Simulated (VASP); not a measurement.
# CmSi (Fm-3m) in VASP: single point with PBEsol

Aim: the single point of CmSi with PBEsol.

Program: VASP 6.6.1. These are calculated values, not measurements. Logs are shortened: lines on timing, memory, paths and dates and some standing lists are left out, and cuts for length are marked.

### 1 The cell of the first run

It takes space group Fm-3m (No. 225, cubic). Conventional cell: a = 5.780 Å, b = 5.780 Å, c = 5.780 Å, α = 90.00°, β = 90.00°, γ = 90.00°. Within 3.8 Å of Cm (site symmetry m-3m) lie 6 Si at 2.89 Å. Within 3.8 Å of Si (site symmetry m-3m) lie 6 Cm at 2.89 Å.

### 2 Single point, PBEsol, collinear spin

Input file POSCAR:

```
CmSi
1.0
    0.0000000000      2.8900600392      2.8900600392
    2.8900600392      0.0000000000      2.8900600392
    2.8900600392      2.8900600392      0.0000000000
Cm Si
1 1
Direct
    0.5000000000      0.5000000000      0.5000000000
    0.0000000000      0.0000000000      0.0000000000
```

Input file INCAR.step1:

```
ALGO = Normal ; EDIFF = 1E-7
ENCUT = 520 ; GGA = PS
ISIF = 2 ; ISMEAR = 0
ISPIN = 2 ; LASPH = True
LCHARG = True ; LMAXMIX = 6
LREAL = False ; LWAVE = False
MAGMOM = 7.25 0 ; NBANDS = 22
NELM = 150 ; PREC = Accurate
SIGMA = 0.05
```

Input file KPOINTS.step1:

```
k-points
0
Gamma
  10 10 10
```

Input file INCAR.step2:

```
ALGO = Normal ; EDIFF = 1E-7
ENCUT = 520 ; GGA = PS
ICHARG = 11 ; ISIF = 2
ISMEAR = -5 ; ISPIN = 2
LASPH = True ; LCHARG = False
LMAXMIX = 6 ; LORBIT = 11
LREAL = False ; LWAVE = False
MAGMOM = 7.25 0 ; NBANDS = 22
NEDOS = 2001 ; NELM = 150
PREC = Accurate ; SIGMA = 0.05
```

Input file KPOINTS.step2:

```
k-points
0
Gamma
  15 15 15
```

Potentials or basis: VASP PAW PBE potentials, release 64 (Cm, Si).

Run with:

```sh
$ cat potpaw_PBE.64/Cm/POTCAR potpaw_PBE.64/Si/POTCAR > POTCAR
$ cp INCAR.step1 INCAR
$ cp KPOINTS.step1 KPOINTS
$ mpirun -np 1 vasp_std > vasp.out
$ cp INCAR.step2 INCAR
$ cp KPOINTS.step2 KPOINTS
$ mpirun -np 1 vasp_std > vasp.out
```

OUTCAR:

```text
EDIFF = 1E-7
   ENCUT = 520
   GGA = PS
   ICHARG = 11
   ISIF = 2
   ISMEAR = -5
   ISPIN = 2
   LASPH = True
   LORBIT = 11
   LREAL = False
   NELM = 150
   PREC = Accurate

 ion  position               nearest neighbor table
   1  0.500  0.500  0.500-   2 2.89   2 2.89   2 2.89   2 2.89   2 2.89   2 2.89
   2  0.000  0.000  0.000-   1 2.89   1 2.89   1 2.89   1 2.89   1 2.89   1 2.89

  LATTYP: Found a face centered cubic cell.
 ALAT       =     5.7801200784

  Lattice vectors:

 A1 = (   0.0000000000,   2.8900600392,   2.8900600392)
 A2 = (   2.8900600392,   0.0000000000,   2.8900600392)
 A3 = (   2.8900600392,   2.8900600392,   0.0000000000)

Analysis of symmetry for initial positions (statically):
=====================================================================
 Subroutine PRICEL returns:
 Original cell was already a primitive cell.

 Routine SETGRP: Setting up the symmetry group for a
 face centered cubic supercell.

 Subroutine GETGRP returns: Found 48 space group operations
 (whereof 48 operations were pure point group operations)
 out of a pool of 48 trial point group operations.

The static configuration has the point symmetry O_h .

Analysis of symmetry for dynamics (positions and initial velocities):
=====================================================================
 Subroutine PRICEL returns:
 Original cell was already a primitive cell.

 Routine SETGRP: Setting up the symmetry group for a
 face centered cubic supercell.

 Subroutine GETGRP returns: Found 48 space group operations
 (whereof 48 operations were pure point group operations)
 out of a pool of 48 trial point group operations.

The dynamic configuration has the point symmetry O_h .

Analysis of structural, dynamic, and magnetic symmetry:
=====================================================================
 Subroutine PRICEL returns:
 Original cell was already a primitive cell.

 Routine SETGRP: Setting up the symmetry group for a
 face centered cubic supercell.

 Subroutine GETGRP returns: Found 48 space group operations
 (whereof 48 operations were pure point group operations)
 out of a pool of 48 trial point group operations.

The overall configuration has the point symmetry O_h .

 Subroutine INISYM returns: Found 48 space group operations
 (whereof 48 operations are pure point group operations),
 and found     1 'primitive' translations

----------------------------------------------------------------------------------------

                                     Primitive cell

  volume of cell :      48.2781

  direct lattice vectors                    reciprocal lattice vectors
     0.000000000  2.890060039  2.890060039    -0.173006786  0.173006786  0.173006786
     2.890060039  0.000000000  2.890060039     0.173006786 -0.173006786  0.173006786
     2.890060039  2.890060039  0.000000000     0.173006786  0.173006786 -0.173006786

  length of vectors
     4.087162104  4.087162104  4.087162104     0.299656544  0.299656544  0.299656544

  position of ions in fractional coordinates (direct lattice)
     0.500000000  0.500000000  0.500000000
     0.000000000  0.000000000  0.000000000

  ion indices of the primitive-cell ions
   primitive index   ion index
                 1           1
                 2           2

----------------------------------------------------------------------------------------

 KPOINTS: k-points

Automatic generation of k-mesh.
 Grid dimensions read from file:
 generate k-points for:   15   15   15

 Generating k-lattice:

  Cartesian coordinates                     Fractional coordinates (reciprocal lattice)
    -0.011533786  0.011533786  0.011533786     0.066666667  0.000000000  0.000000000
     0.011533786 -0.011533786  0.011533786     0.000000000  0.066666667  0.000000000
     0.011533786  0.011533786 -0.011533786     0.000000000  0.000000000  0.066666667

  Length of vectors
     0.019977103  0.019977103  0.019977103

  Shift w.r.t. Gamma in fractional coordinates (k-lattice)
     0.000000000  0.000000000  0.000000000

 TETIRR: Found    484 inequivalent tetrahedra from    20250

 Subroutine IBZKPT returns following result:
 ===========================================

 Found    120 irreducible k-points:

 Following reciprocal coordinates:
            Coordinates               Weight
  0.000000  0.000000  0.000000      1.000000
  0.066667  0.000000  0.000000      8.000000
  0.133333  0.000000  0.000000      8.000000
  0.200000  0.000000  0.000000      8.000000
  0.266667  0.000000  0.000000      8.000000
  0.333333  0.000000  0.000000      8.000000
[... 16 lines left out ...]
  0.133333  0.133333  0.000000      6.000000
  0.200000  0.133333  0.000000     24.000000
 [... further k-points ...]
   k-points           NKPTS =    120   k-points in BZ     NKDIM =    120   number of bands    NBANDS=     22
   number of dos      NEDOS =   2001   number of ions     NIONS =      2
   total plane-waves  NPLWV =  27000
   dimension x,y,z NGX =    30 NGY =   30 NGZ =   30
   dimension x,y,z NGXF=    60 NGYF=   60 NGZF=   60
   ions per type =               1   1
   NGX,Y,Z   is equivalent  to a cutoff of  12.20, 12.20, 12.20 a.u.
   NGXF,Y,Z  is equivalent  to a cutoff of  24.41, 24.41, 24.41 a.u.
 SYSTEM =  unknown system
   PREC   = accura    normal or accurate (medium, high low for compatibility)
   ISTART =      0    job   : 0-new  1-cont  2-samecut
   ICHARG =     11    charge: 1-file 2-atom 10-const
   ISPIN  =      2    spin polarized calculation?
   LNONCOLLINEAR =      F non collinear calculations
   LSORBIT =      F    spin-orbit coupling
   LASPH  =      T    aspherical Exc in radial PAW
   ENCUT  =  520.0 eV  38.22 Ry    6.18 a.u.   7.60  7.60  7.60*2*pi/ulx,y,z
   NELM   =    150;   NELMIN=  2; NELMDL=  0     # of ELM steps
   EDIFF  = 0.1E-06   stopping-criterion for ELM
   LREAL  =      F    real-space projection
   EDIFFG = 0.1E-05   stopping-criterion for IOM
   NSW    =      0    number of steps for IOM
   IBRION =     -1    ionic relax: 0-MD 1-quasi-New 2-CG
   NFREE  =      0    steps in history (QN), initial steepest desc. (CG)
   ISIF   =      2    stress and relaxation
   ISYM   =      2    0-nonsym 1-usesym 2-fastsym
   POTIM  = 0.5000    time-step for ionic-motion
   TEBEG  =    0.0;   TEEND  =   0.0 temperature during run
   PSTRESS=    0.0 pullay stress
   NELECT =      22.0000    total number of electrons
   NUPDOWN=      -1.0000    fix difference up-down
   EMIN   =  10.00;   EMAX   =-10.00  energy-range for DOS
   EFERMI =   0.00;   METHOD = LEGACY
   ISMEAR =    -5;   SIGMA  =   0.05  broadening in eV -4-tet -1-fermi 0-gaus
   EFERMI_NEDOS =   21; number of points for ismear=-14 and -15
   IALGO  =     38    algorithm
   IMIX   =      4    mixing-type and parameters
     AMIX     =   0.40;   BMIX     =  1.00
     AMIX_MAG =   1.60;   BMIX_MAG =  1.00
  volume/ion in A,a.u.               =      24.14       162.90
  Fermi-wavevector in a.u.,A,eV,Ry     =   1.259792  2.380662 21.593480  1.587076
  Thomas-Fermi vector in A             =   2.393334
   LORBIT       =     11    0 simple, 1 ext, 2 COOP (PROOUT), +10 PAW based schemes
   GGA     = PS    functional components
   LHFCALC =     F    Hartree Fock is set to
   AEXX    =    0.0000 exact exchange contribution
   IVDW    =     0    specifies the selected vdW correction
   LEPSILON=     F    determine dielectric tensor
   LRPA    =     F    only Hartree local field effects (RPA)
 spin polarized calculation
 Fermi weights with tetrahedron method with Bloechl corrections
  energy-cutoff  :      520.00
  volume of cell :       48.28
 maximum number of plane-waves:      1315

 number of electron      22.0000000 magnetization       6.8340115

 Free energy of the ion-electron system (eV)
  ---------------------------------------------------
  ext. energy  EPLUGINS =         0.00000000
  ---------------------------------------------------
  free energy    TOTEN  =       -24.43801997 eV

  energy without entropy =      -24.43801997  energy(sigma->0) =      -24.43801997

 E-fermi :   7.5018     XC(G=0): -10.7841

 val. band max:        7.5506344766   @ k =   0.4667   0.4667   0.0000
 cond. band min:       7.5093069550   @ k =   0.2667   0.1333   0.0667
 fundamental gap:     -0.0413275216
 Fermi energy:         7.5018161509

 spin component 1

 k-point     1 :       0.0000    0.0000    0.0000
  band No.  band energies     occupation
      1     -43.6567      1.00000
      2     -13.3009      1.00000
      3     -13.3009      1.00000
      4     -13.3009      1.00000
      5      -0.8867      1.00000
      6       5.2108      1.00000
[... 14 lines left out ...]
     21      13.6959      0.00000
     22      16.2268      0.00000
[... 552 lines left out ...]
  band No.  band energies     occupation
      1     -43.6539      1.00000
      2     -13.4093      1.00000
      3     -13.3335      1.00000
      4     -13.3298      1.00000
      5      -0.2098      1.00000
      6       5.0858      1.00000
[... 14 lines left out ...]
     21      16.4747      0.00000
     22      17.7889      0.00000

 [... further k-points ...]

 spin component 2

 k-point     1 :       0.0000    0.0000    0.0000
  band No.  band energies     occupation
      1     -40.0528      1.00000
      2     -10.6695      1.00000
      3     -10.6695      1.00000
      4     -10.6695      1.00000
      5      -0.7203      1.00000
      6       8.0176      0.00000
[... 14 lines left out ...]
     21      14.0205      0.00000
     22      16.8892      0.00000
[... 552 lines left out ...]
  band No.  band energies     occupation
      1     -40.0490      1.00000
      2     -10.8242      1.00000
      3     -10.7130      1.00000
      4     -10.7078      1.00000
      5      -0.0105      1.00000
      6       6.6858      1.00000
[... 14 lines left out ...]
     21      16.8112      0.00000
     22      18.4616      0.00000

 [... further k-points ...]

------------------------ aborting loop because EDIFF is reached ----------------------------------------

  FORCE on cell =-STRESS in cart. coord.  units (eV):
  Direction    XX          YY          ZZ          XY          YZ          ZX
  --------------------------------------------------------------------------------------
  -------------------------------------------------------------------------------------
  Total       -0.3053299     -0.3053299     -0.3053299      0.0000000      0.0000000     -0.0000000
  in kB      -10.1327956    -10.1327956    -10.1327956      0.0000000      0.0000000     -0.0000000
  external PRESSURE =     -10.1327956 kB  Pullay stress =       0.0000000 kB

 VOLUME and BASIS-vectors are now :
 -----------------------------------------------------------------------------
  energy-cutoff  :      520.00
  volume of cell :       48.28
      direct lattice vectors                 reciprocal lattice vectors
     0.000000000  2.890060039  2.890060039    -0.173006786  0.173006786  0.173006786
     2.890060039  0.000000000  2.890060039     0.173006786 -0.173006786  0.173006786
     2.890060039  2.890060039  0.000000000     0.173006786  0.173006786 -0.173006786

 POSITION                                       TOTAL-FORCE (eV/Angst)
 -----------------------------------------------------------------------------------
      2.89006      2.89006      2.89006         0.000000     -0.000000     -0.000000
      0.00000      0.00000      0.00000        -0.000000      0.000000      0.000000
 -----------------------------------------------------------------------------------
    total drift:                                0.000000     -0.000000      0.000000

  FREE ENERGIE OF THE ION-ELECTRON SYSTEM (eV)
  ---------------------------------------------------
  free  energy   TOTEN  =       -24.4380199667 eV

  energy  without entropy=      -24.4380199667  energy(sigma->0) =      -24.43801997

 total charge

# of ion       s       p       d       f       tot
--------------------------------------------------
    1        2.178   6.214   0.889   6.891  16.172
    2        0.819   0.874   0.000   0.000   1.693
--------------------------------------------------
tot          2.997   7.089   0.889   6.891  17.865

 magnetization (x)

# of ion       s       p       d       f       tot
--------------------------------------------------
    1        0.016  -0.098   0.138   6.604   6.660
    2       -0.018  -0.059   0.000   0.000  -0.077
--------------------------------------------------
tot         -0.002  -0.156   0.138   6.604   6.583
```

It took 3 min on 1 thread of Intel Xeon 6975P-C (Granite Rapids), shared host; peak memory 0.35 GiB.

Results:

- Net moment: 6.83 μB per cell
- Site moments: Cm +6.66; Si -0.08 μB
- Valence electrons inside the program's atomic spheres: Cm 16.17; Si 1.69

Levels at points of the mesh, in eV from the Fermi level:
Spin up:
| k point | band 12 | band 13 | band 14 | band 15 | band 16 | band 17 |
| --- | --- | --- | --- | --- | --- | --- |
| (0.00, 0.00, 0.00) | -1.78 | 1.48 | 1.48 | 1.48 | 2.42 | 2.42 |
Spin down:
| k point | band 5 | band 6 | band 7 | band 8 | band 9 | band 10 | band 11 | band 12 |
| --- | --- | --- | --- | --- | --- | --- | --- | --- |
| (0.00, 0.00, 0.00) | -8.22 | 0.52 | 0.52 | 0.52 | 1.50 | 2.02 | 2.02 | 2.02 |

Caveat: the magnetic or orbital state may not be the lowest; the PAW data sets were made with another functional, which shifts forces and pressure a little; spin-orbit coupling is left out, which moves the levels of the heavy elements.
